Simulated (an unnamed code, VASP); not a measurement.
## One calculation of Ga2Sb2CO, two programs

The input INCAR:

```
ALGO = Normal ; DIPOL = 0.5 0.5 0.348
EDIFF = 1E-7 ; ENCUT = 520
GGA = PE ; IDIPOL = 3
ISIF = 2 ; ISMEAR = 0
IVDW = 12 ; LASPH = True
LCHARG = False ; LDIPOL = True
LREAL = False ; LWAVE = False
NBANDS = 32 ; NELM = 80
PREC = Accurate ; SIGMA = 0.1
```

The input KPOINTS:

```
k-points
0
Gamma
  6 6 1
```

File POSCAR:

```
Ga2Sb2CO
1.0
    4.3343814647      0.0000000000      0.0000000000
   -2.1671907324      3.7536844581      0.0000000000
    0.0000000000      0.0000000000     23.6197422994
Sb Ga O C
2 2 1 1
Direct
    0.0000000000      0.0000000000      0.1693498578
    0.3333333333      0.6666666667      0.3259656336
    0.3333333333      0.6666666667      0.2068080104
    0.6666666667      0.3333333333      0.3585874135
    1.5555555556      0.5555555556      0.4898335533
    1.5555555556      0.5555555556      0.5385216375
```

Input for the unnamed code:

```yaml
crystal:
  lattice:
    - [4.3343814647, 0.0, 0.0]
    - [-2.1671907324, 3.7536844581, 0.0]
    - [0.0, 0.0, 23.6197422994]
  atoms:
    - { symbol: Sb, position: [0.0, 0.0, 0.1693498578] }
    - { symbol: Ga, position: [0.3333333333, 0.6666666667, 0.2068080104] }
    - { symbol: Sb, position: [0.3333333333, 0.6666666667, 0.3259656336] }
    - { symbol: Ga, position: [0.6666666667, 0.3333333333, 0.3585874135] }
    - { symbol: O, position: [1.5555555556, 0.5555555556, 0.4898335533] }
    - { symbol: C, position: [1.5555555556, 0.5555555556, 0.5385216375] }
basis:
  ecutwfc: 420
kpoints:
  mp_grid: { grid: [6, 6, 1] }
hamiltonian:
  xc: pbe
  pseudopotentials: { kind: paw, paw: { folder: soft_1 } }
  dispersion: d3bj
scf:
  occupations: { method: gaussian, width: 0.1 }
output:
  forces: true
  eigenvalues: true
efield:
  axis: 3
  dipole_correction: true
  ramp_width: 0.04
```

Alike in both runs: task single point; functional PBE; dispersion D3(BJ); k mesh 6 × 6 × 1; occupations gaussian, width 0.1 eV; no spin polarisation.

|  | VASP | unnamed code |
| --- | --- | --- |
| version | VASP 6.6.1 | unnamed code |
| potentials or method | VASP PAW PBE potentials, release 64 (Sb, Ga_d, O, C) | scalar-relativistic, plane waves, PAW |
| plane-wave cutoff (eV) | 520 | 420 |
| valence electrons in the cell | 46 | 66 |

The unnamed code gave:

```
gap on the k mesh at the Fermi level (eV) : 0.03
least direct gap on the mesh (eV)         : 0.13
rms of the force components (eV/Å)        : 0.499
```

Estimate VASP's values.

gap on the k mesh at the Fermi level (eV): 0.04; least direct gap on the mesh (eV): 0.13; rms of the force components (eV/Å): 0.230.

One of these differences is far larger than is usual between the two programs; its cause wasn't traced. VASP's potentials hold 46 valence electrons a cell and the unnamed code's 66, so a difference there can come from the potentials and not from the codes.

Neither program's run includes spin-orbit coupling. Noted on VASP's run: the standard files for N, O and F lose accuracy on very short bonds.

Time and hardware:

- unnamed code: 35 s of wall time on 1 thread of an Arm Neoverse V1, started by `dft run input.yaml --threads 1 --pin off --max-ram 3072MiB --backend cpu --events-out ev --progress --plain --runs-dir out`.

Each time is that of a single run on a shared host, so it is rough. A run may also have computed things that aren't shown. The unnamed code was a development build.
